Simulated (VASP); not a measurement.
A run of VASP 6.6.1 is set up as follows.

File INCAR:

```
SYSTEM = Ta4N5
PREC = Accurate ; ENCUT = 600
EDIFF = 1E-6 ; ISMEAR = 0
SIGMA = 0.1 ; LREAL = .FALSE.
LASPH = .TRUE. ; NELM = 120
ALGO = Normal ; ISIF = 2
LWAVE = .FALSE. ; LCHARG = .FALSE.
GGA = PS ; NBANDS = 44
GGA_COMPAT = .FALSE.
```

The input KPOINTS:

```
regular mesh
0
G
  10 10 10
  0 0 0
```

The input POSCAR:

```
Ta4N5
1.0
   -3.2982614043      3.2982614043      2.0722284933
    3.2982614043     -3.2982614043      2.0722284933
    3.2982614043      3.2982614043     -2.0722284933
Ta N
4 5
Direct
    0.7870216770      0.6038300272      0.3908517042
    0.3961699728      0.7870216770      0.1831916499
    0.6038300272      0.2129783230      0.8168083501
    0.2129783230      0.3961699728      0.6091482958
    0.5000000000      0.5000000000      0.0000000000
    0.9096039763      0.2976491659      0.2072531421
    0.7023508341      0.9096039763      0.6119548104
    0.2976491659      0.0903960237      0.3880451896
    0.0903960237      0.7023508341      0.7927468579
```

Potentials or basis: VASP PAW PBE potentials, release 64 (Ta_pv, N).

The run is started by

```bash
$ cat potpaw_PBE.64/Ta_pv/POTCAR potpaw_PBE.64/N/POTCAR > POTCAR
$ mpirun -np 1 vasp_std > vasp.out
```

(1) What does it give for the largest force?

(2) Estimate the band gap on the k mesh.

(3) Estimate the pressure.

Answers

(1) 0.027 eV/Å.

(2) zero (an odd number of electrons rules out a gap without spin polarisation).

(3) 36.8 GPa.

Caveat: the cell stands under pressure; the PAW data sets were made with another functional, which shifts forces and pressure a little; spin-orbit coupling is left out, which moves the levels of the heavy elements; an odd number of electrons without spin polarisation forces a metal; a magnetic or distorted state may lie lower.

Timing: the PBEsol single point behind this (9 atoms in its input) took 18 min (wall time) on one MPI rank of Intel Xeon Platinum 8259CL (Skylake/Cascade Lake). The host was shared, so the time is rough.
